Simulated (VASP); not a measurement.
CoPtO2:

```xyz
4
Lattice="1.4123 0.8154 5.9394 -1.4123 0.8154 5.9394 0.0000 -1.6307 5.9394" Properties=species:S:1:pos:R:3 pbc="T T T"
Pt    0.0000    0.0000    0.0000
Co    0.0000    0.0000    8.9091
O     0.0000    0.0000    2.0000
O     0.0000    0.0000   15.8182
```

Program: VASP 6.6.1. Alike in all runs: task single point; level PBE; potentials or basis VASP PAW PBE potentials, release 64 (Pt, Co, O); spin collinear, ferromagnetic start; cell as given; k mesh 9 × 9 × 9; cutoff (eV) 520; smearing fermi-dirac 0.05 eV.

**Question.** Order these runs on this cell by their pressure, lowest first.
A. fixed moment (μB) 3.0
B. fixed moment (μB) 2.0
C. fixed moment (μB) 2.5

**Answer.** B (17.5 GPa), C (20.6 GPa), A (23.3 GPa).

Caveats: the cell stands under pressure; the total moment is fixed, so each spin has its own Fermi level and the state may be an excited one; a cell with one magnetic atom can't hold antiferromagnetic order, which such compounds often take.

Cost: 3 timed runs behind this (PBE single point; inputs of 4 atoms) needed 16 to 19 min of wall time each, on one MPI rank of virtual AMD Turin. Launch command: `mpirun -np 1 vasp_std > vasp.out`. The hosts were shared with other jobs, which can slow a run.
